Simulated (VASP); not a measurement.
# GaN (P2_1) in VASP: further runs, part 2 of 2

VASP 6.6.1. The steps go on from the part before.

### Step 5. Single point, PBE (strain +0.0875 x Voigt [0, 0, 0, 0, 0, 1])

File INCAR:

```
SYSTEM = GaN
  ALGO = Normal
  EDIFF = 1E-6
  ENCUT = 520
  GGA = PE
  ISIF = 2
  ISMEAR = 0
  LASPH = .True.
  LCHARG = .True.
  LELF = .True.
  LREAL = .False.
  LVHAR = .True.
  LWAVE = .False.
  NBANDS = 26
  NELM = 100
  PREC = Accurate
  SIGMA = 0.05
```

File KPOINTS:

```
k-points
0
Gamma
  12 12 6
  0 0 0
```

File POSCAR:

```
GaN
1.0
    3.2184289164      0.1408062651      0.0000000000
   -1.4872726556      2.7168380693      0.0000000000
    0.0000000000      0.0000000000      5.2430304702
Ga N
2 2
Direct
    0.3333333333      0.6666666667      0.9991316875
    0.6666666667      0.3333333333      0.4991316875
    0.3333333333      0.6666666667      0.3758683125
    0.6666666667      0.3333333333      0.8758683125
```

Potentials or basis: VASP PAW PBE potentials, release 64 (Ga_d, N).

Command:

```bash
cat potpaw_PBE.64/Ga_d/POTCAR potpaw_PBE.64/N/POTCAR > POTCAR
mpirun -np 1 vasp_std > vasp.out
```

OUTCAR:

```text
SYSTEM = GaN
   EDIFF = 1E-6
   ENCUT = 520
   GGA = PE
   ISIF = 2
   ISMEAR = 0
   LASPH = .True.
   LREAL = .False.
   NELM = 100
   PREC = Accurate

 ion  position               nearest neighbor table
   1  0.333  0.667  0.999-   4 1.90   4 1.97   3 1.98   4 2.03
   2  0.667  0.333  0.499-   3 1.90   3 1.97   4 1.98   3 2.03
   3  0.333  0.667  0.376-   2 1.90   2 1.97   1 1.98   2 2.03
   4  0.667  0.333  0.876-   1 1.90   1 1.97   2 1.98   1 2.03

  Warning from LATTYP: Monoclinic adjustment (A1->A3, A2->A1, A3->A2)!
  LATTYP: Found a simple monoclinic cell.
 ALAT       =     3.0972873691
 B/A-ratio  =     1.6927814069
 C/A-ratio  =     1.0401061306
 COS(beta)  =    -0.4413872825

  Lattice vectors:

 A1 = (  -1.4872726556,   2.7168380693,   0.0000000000)
 A2 = (   0.0000000000,   0.0000000000,   5.2430304702)
 A3 = (   3.2184289164,   0.1408062651,   0.0000000000)

Analysis of symmetry for initial positions (statically):
=====================================================================
 Subroutine PRICEL returns:
 Original cell was already a primitive cell.

 Routine SETGRP: Setting up the symmetry group for a
 simple monoclinic supercell.

 Subroutine GETGRP returns: Found  2 space group operations
 (whereof  1 operations were pure point group operations)
 out of a pool of  4 trial point group operations.

The static configuration has the point symmetry C_1 .
 The point group associated with its full space group is C_2 .

Analysis of symmetry for dynamics (positions and initial velocities):
=====================================================================
 Subroutine PRICEL returns:
 Original cell was already a primitive cell.

 Routine SETGRP: Setting up the symmetry group for a
 simple monoclinic supercell.

 Subroutine GETGRP returns: Found  2 space group operations
[... 118 lines left out ...]
   PSTRESS=    0.0 pullay stress
   NELECT =      36.0000    total number of electrons
   NUPDOWN=      -1.0000    fix difference up-down
   EMIN   =  10.00;   EMAX   =-10.00  energy-range for DOS
   EFERMI =   0.00;   METHOD = LEGACY
   ISMEAR =     0;   SIGMA  =   0.05  broadening in eV -4-tet -1-fermi 0-gaus
   EFERMI_NEDOS =   21; number of points for ismear=-14 and -15
   IALGO  =     38    algorithm
   IMIX   =      4    mixing-type and parameters
     AMIX     =   0.40;   BMIX     =  1.00
     AMIX_MAG =   1.60;   BMIX_MAG =  1.00
  volume/ion in A,a.u.               =      11.74        79.20
  Fermi-wavevector in a.u.,A,eV,Ry     =   1.498486  2.831728 30.551348  2.245461
  Thomas-Fermi vector in A             =   2.610239
   LORBIT       =      0    0 simple, 1 ext, 2 COOP (PROOUT), +10 PAW based schemes
   GGA     = PE    functional components
   LHFCALC =     F    Hartree Fock is set to
   AEXX    =    0.0000 exact exchange contribution
   IVDW    =     0    specifies the selected vdW correction
   LEPSILON=     F    determine dielectric tensor
   LRPA    =     F    only Hartree local field effects (RPA)
 non-spin polarized calculation
 Gauss-broadening in eV      SIGMA  =   0.05
  energy-cutoff  :      520.00
  volume of cell :       46.94
 maximum number of plane-waves:      1278
   NGX = 11   NGY = 11   NGZ = 19

 number of electron      35.9999987 magnetization

 Free energy of the ion-electron system (eV)
  ---------------------------------------------------
  ext. energy  EPLUGINS =         0.00000000
  ---------------------------------------------------
  free energy    TOTEN  =       -24.16751417 eV

  energy without entropy =      -24.16751417  energy(sigma->0) =      -24.16751417

 E-fermi :   5.4952     XC(G=0): -11.5266

 val. band max:        5.2091974426   @ k =   0.0000   0.0000   0.0000
 cond. band min:       6.6845846329   @ k =   0.0000   0.0000   0.0000
 fundamental gap:      1.4753871903
 Fermi energy:         5.4952392137

 k-point     1 :       0.0000    0.0000    0.0000
  band No.  band energies     occupation
      1     -10.7426      2.00000
      2      -9.9208      2.00000
      3      -8.4215      2.00000
      4      -8.4082      2.00000
      5      -8.3746      2.00000
      6      -8.3488      2.00000
[... 685 lines left out ...]
     25      16.7032      0.00000
     26      18.1446      0.00000

 [... further k-points ...]
[... 5 lines left out ...]
  --------------------------------------------------------------------------------------
  -------------------------------------------------------------------------------------
  Total        0.5089106      0.5150055      0.0962249     -3.6517818      0.0000000      0.0000000
  in kB       17.3693382     17.5773614      3.2841968   -124.6368915      0.0000000      0.0000000
  external PRESSURE =      12.7436321 kB  Pullay stress =       0.0000000 kB

 VOLUME and BASIS-vectors are now :
 -----------------------------------------------------------------------------
  energy-cutoff  :      520.00
  volume of cell :       46.94
      direct lattice vectors                 reciprocal lattice vectors
     3.218428916  0.140806265  0.000000000     0.303443153  0.166113214  0.000000000
    -1.487272656  2.716838069  0.000000000    -0.015726626  0.359465744  0.000000000
     0.000000000  0.000000000  5.243030470     0.000000000  0.000000000  0.190729389

 POSITION                                       TOTAL-FORCE (eV/Angst)
 -----------------------------------------------------------------------------------
      0.08129      1.85816      5.23848        -0.614997      0.109679      0.096590
      1.64986      0.99948      2.61696         0.614997     -0.109679      0.096590
      0.08129      1.85816      1.97069        -0.738927      0.109353     -0.096590
      1.64986      0.99948      4.59220         0.738927     -0.109353     -0.096590
 -----------------------------------------------------------------------------------
    total drift:                               -0.000000     -0.000000     -0.000732

  FREE ENERGIE OF THE ION-ELECTRON SYSTEM (eV)
  ---------------------------------------------------
  free  energy   TOTEN  =       -24.1675141675 eV

  energy  without entropy=      -24.1675141675  energy(sigma->0) =      -24.16751417
```

Wall time 3.9 min (1 thread of Intel Xeon 6975P-C, shared host); peak memory 0.39 GiB.

What came out:

* Free energy: -24.1675 eV
* Pressure: 1.3 GPa
* Largest force: 0.753 eV/Å
* Band gap on the k mesh: 1.48 eV, direct

Forces in eV/Å, atoms in the order of the input:
```
Ga  -0.615  0.110  0.097
Ga   0.615 -0.110  0.097
N   -0.739  0.109 -0.097
N    0.739 -0.109 -0.097
```

Stress tensor (GPa, compression positive):
```
  1.74 -12.46   0.00
-12.46   1.76   0.00
  0.00   0.00   0.33
```

Caveat: the cell differs from its parent crystal (strain +0.0875 x Voigt [0, 0, 0, 0, 0, 1]).

### Step 6. The runs side by side

```tsv
cell	gap on the mesh (eV)	pressure (GPa)	largest force (eV/Å)
a = 3.220, b = 3.132, c = 5.243 Å, angles 90.0, 90.0, 117.3°, 4 atoms	1.56	0.7	0.53
a = 3.222, b = 3.359, c = 5.243 Å, angles 90.0, 90.0, 124.2°, 4 atoms	1.43	1.6	0.87
a = 3.221, b = 3.114, c = 5.243 Å, angles 90.0, 90.0, 116.7°, 4 atoms	1.52	1.0	0.64
a = 3.222, b = 3.097, c = 5.243 Å, angles 90.0, 90.0, 116.2°, 4 atoms	1.48	1.3	0.75
```

Alike in all rows: task single point; level PBE; potentials or basis VASP PAW PBE potentials, release 64 (Ga_d, N); no spin polarisation; k mesh 12 × 12 × 6; cutoff (eV) 520; smearing gaussian 0.05 eV.

Total energies depend on the potentials used, so only differences within one code and one set of settings carry meaning.
